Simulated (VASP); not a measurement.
Wanted: the native input for a VASP 6.6.1 run.

```yaml
Task: single point
Functional: PBE
Potentials_or_basis: VASP PAW PBE potentials, release 64 (W_sv, F)
Cutoff: 600 eV
k_mesh: 11 × 11 × 11
Occupations: fermi-dirac, width 0.05 eV
Spin: no spin polarisation
Dipole_correction: no
Further_INCAR_settings: ALGO = Normal; EDIFF = 1e-06; NBANDS = 18
```

The structure of WF lies in POSCAR:

```
WF
1.0
    1.3926789580      0.8040666718      5.1690291646
   -1.3926789580      0.8040666718      5.1690291646
    0.0000000000     -1.6081231474      5.1690291646
W F
1 1
Direct
    0.8141200000      0.8141200000      0.8141200000
    0.9371200000      0.9371200000      0.9371200000
```

These files were run (other wordings do the same):

INCAR

```
PREC = Accurate
ENCUT = 600
EDIFF = 1E-6
ISMEAR = -1
SIGMA = 0.05
LREAL = F
LASPH = T
NELM = 120
ALGO = Normal
ISIF = 2
LWAVE = F
LCHARG = F
GGA = PE
NBANDS = 18
GGA_COMPAT = F
```

KPOINTS

```
regular mesh
0
Gamma
  11 11 11
```

Potentials or basis: VASP PAW PBE potentials, release 64 (W_sv, F).

Run with:

```sh
$ cat potpaw_PBE.64/W_sv/POTCAR potpaw_PBE.64/F/POTCAR > POTCAR
$ mpirun -np 1 vasp_std > vasp.out
```

Results of the run:

The pressure is -6.9 GPa. The largest force is 0.662 eV/Å and the band gap on the k mesh is zero (an odd number of electrons rules out a gap without spin polarisation).

Caveat: the cell stands under tension; spin-orbit coupling is left out, which moves the levels of the heavy elements; an odd number of electrons without spin polarisation forces a metal; a magnetic or distorted state may lie lower.

Run time: 14 min on 1 thread of Intel Xeon 8259CL, on a shared host, peak memory 0.36 GiB.
